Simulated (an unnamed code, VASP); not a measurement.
**SnTeSe in VASP and in the unnamed code**

```xyz
3
Lattice="3.8601 0.0000 0.0000 -1.9301 3.3430 0.0000 0.0000 0.0000 31.8413" Properties=species:S:1:pos:R:3 pbc="T T T"
Sn    0.0000    2.2286    9.1288
Se    1.9301    1.1143   10.7769
Te    1.9301    1.1143    7.0943
```

Alike in both runs: task single point; functional PBE; k mesh 6 × 6 × 1; occupations fermi-dirac, width 0.02 eV; no spin polarisation.

|  | VASP | unnamed code |
| --- | --- | --- |
| version | VASP 6.6.1 | unnamed code |
| potentials or method | VASP PAW PBE potentials, release 64 (Sn_d, Se, Te) | plane waves |
| plane-wave cutoff (eV) | 400 | 420 |
| valence electrons in the cell | 26 | 46 |

The unnamed code gave:

- rms of the force components (eV/Å): 0.212

Problem. Estimate VASP's values.

Solution. rms of the force components (eV/Å): 0.215.

Atom by atom the forces differ by 0.004 eV/Å (rms over components). With one functional, cell and mesh, what is left measures potentials, basis and numerics. VASP's potentials hold 26 valence electrons a cell and the unnamed code's 46, so a difference there can come from the potentials and not from the codes.

Spin-orbit coupling is off throughout.

How long it took:

|  | VASP | unnamed code |
| --- | --- | --- |
| wall time | not given | 6 s |
| run on | 1 core | 4 threads |
| processor | Intel Xeon 8481C | Arm Neoverse V1 |
| launch command | `mpirun -np 1 vasp_std > vasp.out` | `dft run input.yaml --threads 4 --pin off --max-ram 4608MiB --backend cpu --events-out ev --progress --plain --runs-dir out` |

Each run was timed once on a host shared with other jobs, which can slow it. A time includes anything else that the run computed. The unnamed code was a development build. These times show the scale of the cost.
